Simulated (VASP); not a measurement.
A run of VASP 6.6.1 is set up as follows.

INCAR

```
PREC     = Accurate       # precision mode
ENCUT    = 520            # plane-wave cutoff, eV
EDIFF    = 1E-6           # SCF threshold, eV
ISMEAR   = 0              # smearing method
SIGMA    = 0.02           # smearing width, eV
LREAL    = F              # projectors in reciprocal space
LASPH    = T              # aspherical terms in the spheres
NELM     = 120            # most SCF steps
ALGO     = Normal         # electronic algorithm
ISIF     = 2              # what is computed and relaxed
LWAVE    = F              # write WAVECAR
LCHARG   = T              # write CHGCAR
LDIPOL   = T            
IDIPOL   = 3            
DIPOL    = 0.5 0.5 0.500
GGA      = PE             # functional
IVDW     = 12             # dispersion correction
LELF     = T              # ELF
LVHAR    = T            
LVACPOTAV= T            
NBANDS   = 16             # bands
GGA_COMPAT= F            
NELMDL   = -8
```

Contents of KPOINTS:

```
regular mesh
0
Gamma
  9 9 1
```

The input POSCAR:

```
ZnO
1.0
    3.1910000000      0.0000000000      0.0000000000
   -1.5955000000      2.7634870635      0.0000000000
    0.0000000000      0.0000000000     28.0000000000
Zn O
1 1
Direct
    0.3333333333      0.6666666667      0.5025535714
    0.6666666667      0.3333333333      0.4974464286
```

Potentials or basis: VASP PAW PBE potentials, release 64 (Zn, O).

The run is started by

```console
$ cat potpaw_PBE.64/Zn/POTCAR potpaw_PBE.64/O/POTCAR > POTCAR
$ mpirun -np 1 vasp_std > vasp.out
```

(1) Predict the band gap on the k mesh.

(2) Estimate the dispersion energy per atom.

(3) Predict the largest force.

Results:

(1) 1.61 eV.

(2) -0.086 eV.

(3) 0.284 eV/Å.

Time and hardware: the PBE+D3(BJ) single point behind this (2 atoms in its input) took 81 s (wall time) on one MPI rank of Intel Xeon 8481C. The host was shared with other jobs.
